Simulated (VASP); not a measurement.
Write the native input for VASP 6.6.1 that does the following.

- Task: single point
- Functional: LDA
- Potentials or basis: VASP PAW LDA potentials, release 64 (I)
- Cutoff: 520 eV
- k mesh: 1 × 1 × 1
- Occupations: fermi-dirac, width 0.01 eV
- Spin: no spin polarisation
- Dipole correction: no
- Further INCAR settings: ALGO = Normal; EDIFF = 1e-06; NBANDS = 14

The structure of I2 lies in POSCAR:

```
I
1.0
   12.0000000000      0.0000000000      0.0000000000
    0.0000000000     12.3000000000      0.0000000000
    0.0000000000      0.0000000000     12.6000000000
I
2
Direct
    0.5000000000      0.5000000000      0.3950644160
    0.5000000000      0.5000000000      0.6049355840
```

These files were run (other wordings do the same):

INCAR

```
PREC     = Accurate       # precision mode
ENCUT    = 520            # plane-wave cutoff, eV
EDIFF    = 1E-6           # SCF threshold, eV
ISMEAR   = -1             # smearing method
SIGMA    = 0.01           # smearing width, eV
LREAL    = F              # projectors in reciprocal space
LASPH    = T              # aspherical terms in the spheres
NELM     = 100            # most SCF steps
ALGO     = Normal         # electronic algorithm
ISIF     = 2              # what is computed and relaxed
LWAVE    = F              # write WAVECAR
LCHARG   = F              # write CHGCAR
NBANDS   = 14             # bands
```

KPOINTS

```
regular mesh
0
Gamma
  1 1 1
```

Potentials or basis: VASP PAW LDA potentials, release 64 (I).

Launch:

```sh
$ cat potpaw_LDA.64/I/POTCAR > POTCAR
$ mpirun -np 1 vasp_gam > vasp.out
```

Results of the run:

| Property | Result |
| --- | --- |
| Largest force | 0.005 eV/Å |
| Gap between the frontier levels | 1.86 eV |

Caveat: spin-orbit coupling is left out, which moves the levels of the heavy elements.

It took 64 s on 1 thread of Intel(R) Xeon(R) Platinum 8259CL CPU @ 2.50GHz (Skylake/Cascade Lake), with other jobs on the host, peak memory 0.81 GiB.
